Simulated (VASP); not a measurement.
Wanted: the native input for a VASP 6.6.1 run.

| Quantity | Value |
| --- | --- |
| Task | single point |
| Functional | PBE |
| Potentials or basis | VASP PAW PBE potentials, release 64 (Mo_sv, P) |
| Cutoff | 500 eV |
| k mesh | 6 × 6 × 4 |
| Occupations | gaussian, width 0.1 eV |
| Spin | no spin polarisation |
| Dipole correction | no |
| Further INCAR settings | ALGO = Normal; EDIFF = 1e-06; NBANDS = 22 |

The structure of MoP3 lies in POSCAR:

```
MoP3
1.0
    4.3891622073      0.0000000000      0.0000000000
   -2.1945811037      3.8011259729      0.0000000000
    0.0000000000      0.0000000000      4.6841897301
Mo P
1 3
Direct
    0.0000000000      0.0000000000      0.0000000000
    0.0000000000      0.0000000000      0.5000000000
    0.3333333333      0.6666666667      0.0000000000
    0.6666666667      0.3333333333      0.0000000000
```

One way to write it, as run:

INCAR

```
SYSTEM = MoP3
PREC = Accurate
ENCUT = 500
EDIFF = 1E-6
ISMEAR = 0
SIGMA = 0.1
LREAL = .False.
LASPH = .True.
NELM = 120
ALGO = Normal
ISIF = 2
LWAVE = .False.
LCHARG = .False.
GGA = PE
NBANDS = 22
GGA_COMPAT = .False.
```

KPOINTS

```
Automatic mesh
0
Gamma
  6 6 4
  0 0 0
```

Potentials or basis: VASP PAW PBE potentials, release 64 (Mo_sv, P).

Run with:

```bash
$ cat potpaw_PBE.64/Mo_sv/POTCAR potpaw_PBE.64/P/POTCAR > POTCAR
$ mpirun -np 1 vasp_std > vasp.out
```

It gave:

| Property | Result |
| --- | --- |
| Pressure | 0.2 GPa |
| Band gap on the k mesh | zero (an odd number of electrons rules out a gap without spin polarisation) |

Caveat: an odd number of electrons without spin polarisation forces a metal; a magnetic or distorted state may lie lower.

Run time: 37 s on 1 thread of Intel Xeon 8481C (shared host), peak memory 0.19 GiB.
